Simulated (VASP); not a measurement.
# BP (F-43m) in VASP: single point with r2SCAN

Aim: the single point of BP with r2SCAN.

Program: VASP 6.6.1. These are calculated values, not measurements. Logs are shortened: lines on timing, memory, paths and dates and some standing lists are left out, and cuts for length are marked.

### Step 1. The cell of the first run

It takes space group F-43m (No. 216, cubic). Conventional cell: a = 4.537 Å, b = 4.537 Å, c = 4.537 Å, α = 90.00°, β = 90.00°, γ = 90.00°. Within 2.6 Å of B (site symmetry -43m) lie 4 P at 1.96 Å. P (site symmetry -43m) has 4 B at 1.96 Å within 2.6 Å.

### Step 2. Single point, r2SCAN

Input file POSCAR:

```
BP
1.0
    0.0000000000      2.2682668078      2.2682668078
    2.2682668078      0.0000000000      2.2682668078
    2.2682668078      2.2682668078      0.0000000000
B P
1 1
Direct
    0.0000000000      0.0000000000      0.0000000000
    0.2500000000      0.2500000000      0.2500000000
```

Input file INCAR.step1:

```
SYSTEM = BP
PREC = Accurate
ENCUT = 550
ISMEAR = 0
SIGMA = 0.01
LREAL = .False.
LASPH = .True.
NELM = 120
NBANDS = 11
GGA = PE
ALGO = Normal
EDIFF = 1E-5
LWAVE = .True.
LCHARG = .False.
GGA_COMPAT = .False.
```

Input file INCAR.step2:

```
SYSTEM = BP
PREC = Accurate
ENCUT = 550
EDIFF = 1E-6
ISMEAR = 0
SIGMA = 0.01
LREAL = .False.
LASPH = .True.
NELM = 120
ALGO = Normal
ISIF = 2
LWAVE = .False.
LCHARG = .False.
METAGGA = R2SCAN
LMIXTAU = .True.
NBANDS = 11
ISTART = 1
GGA_COMPAT = .False.
```

Input file KPOINTS:

```
regular mesh
0
Gamma
  10 10 10
  0 0 0
```

Potentials or basis: VASP PAW PBE potentials, release 64 (B, P).

Run with:

```
$ cat potpaw_PBE.64/B/POTCAR potpaw_PBE.64/P/POTCAR > POTCAR
$ cp INCAR.step1 INCAR
$ mpirun -np 1 vasp_std > vasp.out
$ cp INCAR.step2 INCAR
$ mpirun -np 1 vasp_std > vasp.out
```

OUTCAR:

```text
SYSTEM = BP
   PREC = Accurate
   ENCUT = 550
   EDIFF = 1E-6
   ISMEAR = 0
   LREAL = .False.
   LASPH = .True.
   NELM = 120
   ISIF = 2
   METAGGA = R2SCAN
   ISTART = 1

 ion  position               nearest neighbor table
   1  0.000  0.000  0.000-   2 1.96   2 1.96   2 1.96   2 1.96
   2  0.250  0.250  0.250-   1 1.96   1 1.96   1 1.96   1 1.96

  LATTYP: Found a face centered cubic cell.
 ALAT       =     4.5365336156

  Lattice vectors:

 A1 = (   0.0000000000,   2.2682668078,   2.2682668078)
 A2 = (   2.2682668078,   0.0000000000,   2.2682668078)
 A3 = (   2.2682668078,   2.2682668078,   0.0000000000)

Analysis of symmetry for initial positions (statically):
=====================================================================
 Subroutine PRICEL returns:
 Original cell was already a primitive cell.

 Routine SETGRP: Setting up the symmetry group for a
 face centered cubic supercell.

 Subroutine GETGRP returns: Found 24 space group operations
 (whereof 24 operations were pure point group operations)
 out of a pool of 48 trial point group operations.

The static configuration has the point symmetry T_d .

Analysis of symmetry for dynamics (positions and initial velocities):
=====================================================================
 Subroutine PRICEL returns:
 Original cell was already a primitive cell.

 Routine SETGRP: Setting up the symmetry group for a
 face centered cubic supercell.

 Subroutine GETGRP returns: Found 24 space group operations
 (whereof 24 operations were pure point group operations)
 out of a pool of 48 trial point group operations.

The dynamic configuration has the point symmetry T_d .

 Subroutine INISYM returns: Found 24 space group operations
 (whereof 24 operations are pure point group operations),
 and found     1 'primitive' translations

----------------------------------------------------------------------------------------

                                     Primitive cell

  volume of cell :      23.3406

  direct lattice vectors                    reciprocal lattice vectors
     0.000000000  2.268266808  2.268266808    -0.220432622  0.220432622  0.220432622
     2.268266808  0.000000000  2.268266808     0.220432622 -0.220432622  0.220432622
     2.268266808  2.268266808  0.000000000     0.220432622  0.220432622 -0.220432622

  length of vectors
     3.207813683  3.207813683  3.207813683     0.381800501  0.381800501  0.381800501

  position of ions in fractional coordinates (direct lattice)
     0.000000000  0.000000000  0.000000000
     0.250000000  0.250000000  0.250000000

  ion indices of the primitive-cell ions
   primitive index   ion index
                 1           1
                 2           2

----------------------------------------------------------------------------------------

 KPOINTS: regular mesh

Automatic generation of k-mesh.
 Grid dimensions read from file:
 generate k-points for:   10   10   10

 Generating k-lattice:

  Cartesian coordinates                     Fractional coordinates (reciprocal lattice)
    -0.022043262  0.022043262  0.022043262     0.100000000  0.000000000  0.000000000
     0.022043262 -0.022043262  0.022043262     0.000000000  0.100000000  0.000000000
     0.022043262  0.022043262 -0.022043262     0.000000000  0.000000000  0.100000000

  Length of vectors
     0.038180050  0.038180050  0.038180050

  Shift w.r.t. Gamma in fractional coordinates (k-lattice)
     0.000000000  0.000000000  0.000000000

 Subroutine IBZKPT returns following result:
 ===========================================

 Found     47 irreducible k-points:

 Following reciprocal coordinates:
            Coordinates               Weight
  0.000000  0.000000  0.000000      1.000000
  0.100000  0.000000  0.000000      8.000000
  0.200000  0.000000  0.000000      8.000000
  0.300000  0.000000  0.000000      8.000000
  0.400000  0.000000  0.000000      8.000000
  0.500000  0.000000  0.000000      4.000000
[... 16 lines left out ...]
  0.300000  0.300000  0.000000      6.000000
  0.400000  0.300000  0.000000     24.000000
 [... further k-points ...]
   k-points           NKPTS =     47   k-points in BZ     NKDIM =     47   number of bands    NBANDS=     11
   number of dos      NEDOS =    301   number of ions     NIONS =      2
   total plane-waves  NPLWV =  21952
   dimension x,y,z NGX =    28 NGY =   28 NGZ =   28
   dimension x,y,z NGXF=    56 NGYF=   56 NGZF=   56
   ions per type =               1   1
   NGX,Y,Z   is equivalent  to a cutoff of  14.51, 14.51, 14.51 a.u.
   NGXF,Y,Z  is equivalent  to a cutoff of  29.02, 29.02, 29.02 a.u.
 SYSTEM =  BP
   PREC   = accura    normal or accurate (medium, high low for compatibility)
   ISTART =      1    job   : 0-new  1-cont  2-samecut
   ICHARG =      0    charge: 1-file 2-atom 10-const
   ISPIN  =      1    spin polarized calculation?
   LNONCOLLINEAR =      F non collinear calculations
   LSORBIT =      F    spin-orbit coupling
   LASPH  =      T    aspherical Exc in radial PAW
   ENCUT  =  550.0 eV  40.42 Ry    6.36 a.u.   6.13  6.13  6.13*2*pi/ulx,y,z
   NELM   =    120;   NELMIN=  2; NELMDL=  0     # of ELM steps
   EDIFF  = 0.1E-05   stopping-criterion for ELM
   LREAL  =      F    real-space projection
   EDIFFG = 0.1E-04   stopping-criterion for IOM
   NSW    =      0    number of steps for IOM
   IBRION =     -1    ionic relax: 0-MD 1-quasi-New 2-CG
   NFREE  =      0    steps in history (QN), initial steepest desc. (CG)
   ISIF   =      2    stress and relaxation
   ISYM   =      2    0-nonsym 1-usesym 2-fastsym
   POTIM  = 0.5000    time-step for ionic-motion
   TEBEG  =    0.0;   TEEND  =   0.0 temperature during run
   PSTRESS=    0.0 pullay stress
   NELECT =       8.0000    total number of electrons
   NUPDOWN=      -1.0000    fix difference up-down
   EMIN   =  10.00;   EMAX   =-10.00  energy-range for DOS
   EFERMI =   0.00;   METHOD = LEGACY
   ISMEAR =     0;   SIGMA  =   0.01  broadening in eV -4-tet -1-fermi 0-gaus
   EFERMI_NEDOS =   21; number of points for ismear=-14 and -15
   IALGO  =     38    algorithm
   IMIX   =      4    mixing-type and parameters
     AMIX     =   0.40;   BMIX     =  1.00
     AMIX_MAG =   1.60;   BMIX_MAG =  1.00
  volume/ion in A,a.u.               =      11.67        78.76
  Fermi-wavevector in a.u.,A,eV,Ry     =   1.145691  2.165041 17.859102  1.312607
  Thomas-Fermi vector in A             =   2.282378
   LORBIT       =      0    0 simple, 1 ext, 2 COOP (PROOUT), +10 PAW based schemes
   METAGGA = R2SCAN    functional components
   LHFCALC =     F    Hartree Fock is set to
   AEXX    =    0.0000 exact exchange contribution
   IVDW    =     0    specifies the selected vdW correction
   LEPSILON=     F    determine dielectric tensor
   LRPA    =     F    only Hartree local field effects (RPA)
 non-spin polarized calculation
 Gauss-broadening in eV      SIGMA  =   0.01
  energy-cutoff  :      550.00
  volume of cell :       23.34
 maximum number of plane-waves:       701
 NGX is ok and might be reduce to    28

 number of electron       8.0000000 magnetization

 Free energy of the ion-electron system (eV)
  ---------------------------------------------------
  ext. energy  EPLUGINS =         0.00000000
  ---------------------------------------------------
  free energy    TOTEN  =       -17.31235590 eV

  energy without entropy =      -17.31235590  energy(sigma->0) =      -17.31235590

 E-fermi :   7.5214     XC(G=0): -11.5052

 val. band max:        7.4000960073   @ k =   0.0000   0.0000   0.0000
 cond. band min:       8.8458030642   @ k =   0.4000   0.4000   0.0000
 fundamental gap:      1.4457070569
 Fermi energy:         7.5214232208

 k-point     1 :       0.0000    0.0000    0.0000
  band No.  band energies     occupation
      1      -8.8678      2.00000
      2       7.4001      2.00000
      3       7.4001      2.00000
      4       7.4001      2.00000
      5      11.0423      0.00000
      6      11.0423      0.00000
      7      11.0423      0.00000
      8      15.4264      0.00000
      9      19.8121      0.00000
     10      20.0501      0.00000
     11      20.0501      0.00000

 k-point     2 :       0.1000    0.0000    0.0000
  band No.  band energies     occupation
      1      -8.6783      2.00000
      2       6.0293      2.00000
      3       7.0883      2.00000
      4       7.0883      2.00000
      5      11.4768      0.00000
      6      11.4768      0.00000
      7      11.5335      0.00000
      8      15.9669      0.00000
      9      19.3755      0.00000
     10      19.3755      0.00000
     11      20.4035      0.00000

 k-point     3 :       0.2000    0.0000    0.0000
  band No.  band energies     occupation
      1      -8.1170      2.00000
      2       3.5644      2.00000
      3       6.4954      2.00000
      4       6.4954      2.00000
      5      11.7843      0.00000
      6      12.2440      0.00000
      7      12.2440      0.00000
      8      17.2133      0.00000
      9      18.7769      0.00000
     10      18.7769      0.00000
     11      21.2637      0.00000

 k-point     4 :       0.3000    0.0000    0.0000
  band No.  band energies     occupation
      1      -7.2155      2.00000
      2       1.0814      2.00000
      3       5.9756      2.00000
      4       5.9756      2.00000
      5      11.7046      0.00000
      6      12.5908      0.00000
      7      12.5908      0.00000
      8      18.1914      0.00000
      9      19.4158      0.00000
     10      19.4158      0.00000
     11      21.4996      0.00000
[... 239 lines left out ...]
 k-point    22 :      -0.2000    0.2000    0.0000
  band No.  band energies     occupation
      1      -6.9082      2.00000
      2       1.8585      2.00000
      3       3.0213      2.00000
      4       6.0795      2.00000
      5      12.2476      0.00000
      6      13.0900      0.00000
      7      14.2342      0.00000
      8      16.3881      0.00000
      9      17.3823      0.00000
     10      21.9566      0.00000
     11      24.2532      0.00000

 k-point    23 :       0.3000    0.3000    0.0000
  band No.  band energies     occupation
      1      -6.6405      2.00000
      2       2.2837      2.00000
      3       3.9967      2.00000
      4       3.9967      2.00000
      5       9.1385      0.00000
      6      11.6512      0.00000
      7      16.8982      0.00000
      8      16.8982      0.00000
      9      21.4080      0.00000
     10      22.4522      0.00000
     11      25.0597      0.00000

 k-point    24 :       0.4000    0.3000    0.0000
  band No.  band energies     occupation
      1      -5.7690      2.00000
      2       0.8757      2.00000
      3       3.1397      2.00000
      4       3.6849      2.00000
      5       9.4411      0.00000
      6      11.3494      0.00000
      7      17.5578      0.00000
      8      17.5658      0.00000
      9      22.4529      0.00000
     10      23.4361      0.00000
     11      25.5606      0.00000

 [... further k-points ...]

------------------------ aborting loop because EDIFF is reached ----------------------------------------

  FORCE on cell =-STRESS in cart. coord.  units (eV):
  Direction    XX          YY          ZZ          XY          YZ          ZX
  --------------------------------------------------------------------------------------
  -------------------------------------------------------------------------------------
  Total       -0.0749662     -0.0749662     -0.0749662     -0.0000000      0.0000000      0.0000000
  in kB       -5.1459267     -5.1459267     -5.1459267     -0.0000000      0.0000000      0.0000000
  external PRESSURE =      -5.1459267 kB  Pullay stress =       0.0000000 kB

 VOLUME and BASIS-vectors are now :
 -----------------------------------------------------------------------------
  energy-cutoff  :      550.00
  volume of cell :       23.34
      direct lattice vectors                 reciprocal lattice vectors
     0.000000000  2.268266808  2.268266808    -0.220432622  0.220432622  0.220432622
     2.268266808  0.000000000  2.268266808     0.220432622 -0.220432622  0.220432622
     2.268266808  2.268266808  0.000000000     0.220432622  0.220432622 -0.220432622

 POSITION                                       TOTAL-FORCE (eV/Angst)
 -----------------------------------------------------------------------------------
      0.00000      0.00000      0.00000        -0.000000      0.000000     -0.000000
      1.13413      1.13413      1.13413         0.000000     -0.000000      0.000000
 -----------------------------------------------------------------------------------
    total drift:                               -0.000000     -0.000000     -0.000000

  FREE ENERGIE OF THE ION-ELECTRON SYSTEM (eV)
  ---------------------------------------------------
  free  energy   TOTEN  =       -17.3123558964 eV

  energy  without entropy=      -17.3123558964  energy(sigma->0) =      -17.31235590
```

Run time: 2 min. Hardware: 1 thread of Intel Xeon 8481C, shared host; peak memory 0.16 GiB.

Results:

- Free energy: -17.3124 eV
- Pressure: -0.5 GPa
- Band gap on the k mesh: 1.45 eV (least direct gap 3.64 eV)

Caveat: the PAW data sets were made with another functional, which shifts forces and pressure a little. A k mesh can miss the band edges.
